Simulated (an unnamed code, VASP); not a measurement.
## One calculation of Ge, two programs

```
CELL_PARAMETERS angstrom
0.00000 2.82683 5.01123
2.57680 0.00000 5.01123
2.57680 2.82683 0.00000
ATOMIC_POSITIONS crystal
Ge 0.72649 0.27351 0.72649
Ge 0.27351 0.72649 0.27351
Ge 0.21813 0.21813 0.78187
Ge 0.78187 0.78187 0.21813
```

Alike in both runs: task single point; functional PBE; k mesh 7 × 7 × 7; occupations fermi-dirac, width 0.05 eV; no spin polarisation.

```csv
,VASP,unnamed code
version,VASP 6.6.1,unnamed code
potentials or method,"VASP PAW PBE potentials, release 64 (Ge_d)",unnamed-code PAW
plane-wave cutoff (eV),520,420
valence electrons in the cell,56,56
```

VASP gave:

* gap on the k mesh at the Fermi level (eV): none
* pressure (GPa): 4.8
* traceless stress, the component that is largest in VASP (GPa): 0.66
* rms of the force components (eV/Å): 0.047

Task: What did the unnamed code give for the same quantities?

Result: gap on the k mesh at the Fermi level (eV): none; pressure (GPa): 4.8; traceless stress, the component that is largest in VASP (GPa): 0.66; rms of the force components (eV/Å): 0.046.

Atom by atom the forces differ by 0.001 eV/Å (rms over components). A gap of «none» marks a metal or a gap that the smearing closes. With one functional, cell and mesh, what is left measures potentials, basis and numerics.

Run times:

|  | VASP | unnamed code |
| --- | --- | --- |
| wall time | not given | 11 s |
| run on | 1 core | 2 threads |
| processor | Intel Xeon 6975P-C | Intel Xeon at 2.5 GHz (Skylake/Cascade Lake) |
| launch command | `mpirun -np 1 vasp_std > vasp.out` | `dft run input.yaml --threads 2 --pin off --max-ram 5120MiB --backend cpu --events-out ev --progress --plain --runs-dir out` |

Each run was timed once on a host shared with other jobs, which can slow it. A time includes anything else that the run computed. The unnamed code was a development build. These times show the scale of the cost.
